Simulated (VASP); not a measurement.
**MgBe: relaxation of cell and atoms with PBE**

Crystal: MgBe.

```
Mg Be
1.0
     3.51055    0.00000    0.00000
     0.00000    3.51055    0.00000
     0.00000    0.00000    4.43588
Mg Be
2 2
Cartesian
  0.0000 1.7553 1.0429
  1.7553 0.0000 3.3930
  0.0000 0.0000 0.0000
  1.7553 1.7553 0.0000
```

```json
{
  "Program": "VASP 6.6.1",
  "Task": "relaxation of cell and atoms",
  "Functional": "PBE",
  "Potentials or basis": "VASP PAW PBE potentials, release 64 (Mg, Be)",
  "Cutoff": "600 eV",
  "k mesh": "6 × 6 × 4",
  "Occupations": "gaussian, width 0.1 eV",
  "Spin": "no spin polarisation",
  "Dipole correction": "no",
  "Further INCAR settings": "ALGO = Fast; EDIFF = 1e-06; IBRION = 2; EDIFFG = -0.04; NSW = 90; ISIF = 3"
}
```

The relaxed volume is 14.83 Å³/atom, the relaxed cell is a = 4.563 Å, b = 4.563 Å, c = 2.849 Å, α = 90.00°, β = 90.00°, γ = 90.00° and the space group after relaxing (to 0.1 Å) is P4/mmm (No. 123). The energy gained by relaxing is 1505.3 meV/atom, the ionic steps are 27 and the pressure after relaxing is -0.1 GPa. The largest force after relaxing is 0.009 eV/Å. The band gap on the k mesh is zero (bands 4 and 5 overlap by 1.39 eV).

Forces in eV/Å, atoms in the order of the input:
```
Mg   0.000  0.000 -0.009
Mg   0.000  0.000  0.009
Be   0.000  0.000  0.000
Be   0.000  0.000  0.000
```

The path:
| step | energy change (eV) | largest force (eV/Å) | pressure (GPa) | volume (Å³) |
| --- | --- | --- | --- | --- |
| 1 | 0.0000 | 6.1548 | 40.11 | 54.67 |
| 2 | -4.0243 | 0.9191 | -4.24 | 86.36 |
| 3 | -4.0446 | 1.2329 | -2.49 | 82.44 |
| 4 | -4.2620 | 1.1643 | -2.46 | 79.48 |
| 5 | -4.8376 | 0.7933 | -1.60 | 70.91 |
| 6 | -4.3423 | 1.2514 | 10.88 | 55.27 |
| 7 | -5.0071 | 0.3943 | -0.23 | 66.47 |
| 8 | -5.0323 | 0.0927 | 1.07 | 63.87 |
| 9 | -5.0330 | 0.1376 | 0.87 | 64.21 |
| 10 | -5.0392 | 0.0237 | -0.49 | 65.67 |
| 11 | -5.0392 | 0.0354 | -0.35 | 65.51 |
| 12 | -5.0470 | 0.0595 | -0.50 | 65.55 |
| 13 | -5.0853 | 0.1478 | -1.00 | 65.58 |
| 14 | -5.2473 | 0.4381 | -2.08 | 65.34 |
| 15 | -5.7140 | 0.5427 | -2.89 | 63.56 |
| 16 | -5.7826 | 0.2468 | 7.56 | 54.10 |
| 17 | -5.9231 | 0.4824 | -1.55 | 60.47 |
| 18 | -5.9566 | 0.2204 | 0.64 | 58.24 |
| 19 | -5.9826 | 0.0945 | 2.12 | 57.08 |
| 20 | -5.9656 | 0.0357 | 4.39 | 55.65 |
| 21 | -5.9898 | 0.0147 | 3.45 | 56.20 |
| 22 | -5.9912 | 0.0084 | 3.33 | 56.35 |
| 23 | -5.9912 | 0.0158 | 3.30 | 56.39 |
| 24 | -5.9940 | 0.0154 | 3.13 | 56.52 |
| 25 | -6.0015 | 0.0144 | 2.63 | 56.92 |
| 26 | -6.0128 | 0.0124 | 1.68 | 57.71 |
| 27 | -6.0211 | 0.0086 | -0.08 | 59.32 |

Final structure:
```
Mg Be
1.0
     4.56271    0.00000    0.00000
     0.00000    4.56271    0.00000
     0.00000    0.00000    2.84926
Mg Be
2 2
Direct
  0.00000 0.50000 0.50094
  0.50000 0.00000 0.49906
  0.00000 0.00000 0.00000
  0.50000 0.50000 0.00000
```

Levels at points of the mesh, in eV from the Fermi level:
```tsv
k point	band 2	band 3	band 4	band 5	band 6	band 7
(0.00, 0.00, 0.00)	-2.64	-2.64	-1.94	-0.08	6.20	6.25
(0.50, 0.00, 0.00)	-6.76	-1.01	-1.01	0.13	0.13	6.20
(0.50, 0.50, 0.00)	-5.19	-5.12	-5.12	7.47	7.47	8.66
(0.00, 0.00, 0.50)	-4.26	-0.02	0.41	0.41	2.67	3.21
(0.50, 0.00, 0.50)	-2.87	-2.70	-2.70	2.03	2.03	3.84
(0.50, 0.50, 0.50)	-2.03	-1.89	-1.89	-0.88	-0.88	1.21
```

It took 2.5 min on 1 thread of Intel Xeon 8481C (shared host), peak memory 0.19 GiB.

Caveat: a cell axis changed by over 15 % at a fixed basis, so the end point is rough.
